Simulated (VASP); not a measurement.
Write the native input for VASP 6.6.1 that does the following.

- Task: single point
- Functional: HSE06
- Potentials or basis: VASP PAW PBE potentials, release 64 (Ba_sv, Te)
- Cutoff: 520 eV
- k mesh: 4 × 4 × 4
- Occupations: gaussian, width 0.01 eV
- Spin: no spin polarisation
- Dipole correction: no
- Grid for exact exchange (PRECFOCK): Normal
- Further INCAR settings: ALGO = Normal; EDIFF = 1e-06; NBANDS = 15
- Share of exact exchange: 0.25
- Screening parameter: 0.2079 1/Å

The system is BaTe.

```
CELL_PARAMETERS angstrom
0.00000 3.69558 3.48945
3.69558 0.00000 3.48945
3.69558 3.69558 0.00000
ATOMIC_POSITIONS crystal
Ba 0.00000 0.00000 0.00000
Te 0.50000 0.50000 0.50000
```

This cell differs from its parent crystal: epitaxial xy strain +4.6%.

The input as run:

POSCAR

```
BaTe
1.0
    0.0000000000      3.6955831163      3.4894480974
    3.6955831163      0.0000000000      3.4894480974
    3.6955831163      3.6955831163      0.0000000000
Ba Te
1 1
Direct
    0.0000000000      0.0000000000      0.0000000000
    0.5000000000      0.5000000000      0.5000000000
```

INCAR.step1

```
PREC = Accurate
ENCUT = 520
EDIFF = 1E-5
ISMEAR = 0
SIGMA = 0.01
LREAL = F
LASPH = T
NELM = 100
ALGO = Normal
ISIF = 2
LWAVE = T
LCHARG = F
GGA = PE
NBANDS = 15
```

INCAR.step2

```
PREC = Accurate
ENCUT = 520
EDIFF = 1E-6
ISMEAR = 0
SIGMA = 0.01
LREAL = F
LASPH = T
NELM = 100
ALGO = Normal
ISIF = 2
LWAVE = F
LCHARG = F
GGA = PE
LHFCALC = T
HFSCREEN = 0.2079
PRECFOCK = Normal
ISTART = 1
NBANDS = 15
```

KPOINTS

```
regular mesh
0
Gamma
  4 4 4
```

Potentials or basis: VASP PAW PBE potentials, release 64 (Ba_sv, Te).

Command:

```console
$ cat potpaw_PBE.64/Ba_sv/POTCAR potpaw_PBE.64/Te/POTCAR > POTCAR
$ cp INCAR.step1 INCAR
$ mpirun -np 1 vasp_std > vasp.out
$ cp INCAR.step2 INCAR
$ mpirun -np 1 vasp_std > vasp.out
```

It gave:

```yaml
Pressure: -1.8 GPa
Band_gap_on_the_k_mesh: 2.38 eV (least direct gap 2.80 eV)
```

Caveat: the cell differs from its parent crystal (epitaxial xy strain +4.6%); the PAW data sets were made with another functional, which shifts forces and pressure a little; spin-orbit coupling is left out, which moves the levels of the heavy elements.

It took 39 min on 1 thread of Intel Xeon 8259CL (shared host), peak memory 0.37 GiB.
